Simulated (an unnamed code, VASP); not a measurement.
## B in VASP and in the unnamed code

```
B
1.0
     2.21301    0.00000    0.00000
    -1.10651    1.91652    0.00000
     0.00000    0.00000    3.59184
B
2
Cartesian
  0.0000 1.2777 0.8980
  1.1065 0.6388 2.6939
```

Alike in both runs: task relaxation of cell and atoms; functional r2SCAN; k mesh 9 × 9 × 6; occupations gaussian, width 0.1 eV; no spin polarisation.

```csv
,VASP,unnamed code
version,VASP 6.6.1,unnamed code
potentials or method,"VASP PAW PBE potentials, release 64 (B_h)","scalar-relativistic, plane waves, PAW"
plane-wave cutoff (eV),1350,500
valence electrons in the cell,6,6
```

```csv
,VASP,unnamed code,unnamed code less VASP
"gap on the k mesh at the Fermi level, each at its own relaxed structure (eV)",none,none,-
relaxed volume (Å³/atom),8.70,10.01,+1.313
relaxed length of the cell vector where the two differ most in proportion (Å),6.982,8.008,+1.0260
```

VASP's potentials were made for PBE, not for r2SCAN. A gap of «none» marks a metal or a gap that the smearing closes. One of these differences is far larger than is usual between the two programs; its cause wasn't traced.

The k mesh is coarse, so the values compare programs but aren't converged.
